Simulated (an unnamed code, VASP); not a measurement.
Two plane-wave programs on Nb

```xyz
1
Lattice="-1.6549 1.6549 1.6549 1.6549 -1.6549 1.6549 1.6549 1.6549 -1.6549" Properties=species:S:1:pos:R:3 pbc="T T T"
Nb    0.0000    0.0000    0.0000
```

Alike in both runs: functional PBE; k mesh 24 × 24 × 24; occupations gaussian, width 0.1 eV; no spin polarisation.

The unnamed code relaxed the structure, and its values are those at the end. VASP's run is a single point on that final structure, the one shown.

```csv
,VASP,unnamed code
version,VASP 6.6.1,unnamed code
potentials or method,"VASP PAW PBE potentials, release 64 (Nb_sv)","scalar-relativistic, plane waves, PAW"
plane-wave cutoff (eV),520,420
valence electrons in the cell,13,13
```

|  | VASP | unnamed code | unnamed code less VASP |
| --- | --- | --- | --- |
| gap on the k mesh at the Fermi level (eV) | none | none | - |
| pressure (GPa) | -0.3 | 0.0 | +0.32 |

A gap of «none» marks a metal or a gap that the smearing closes.
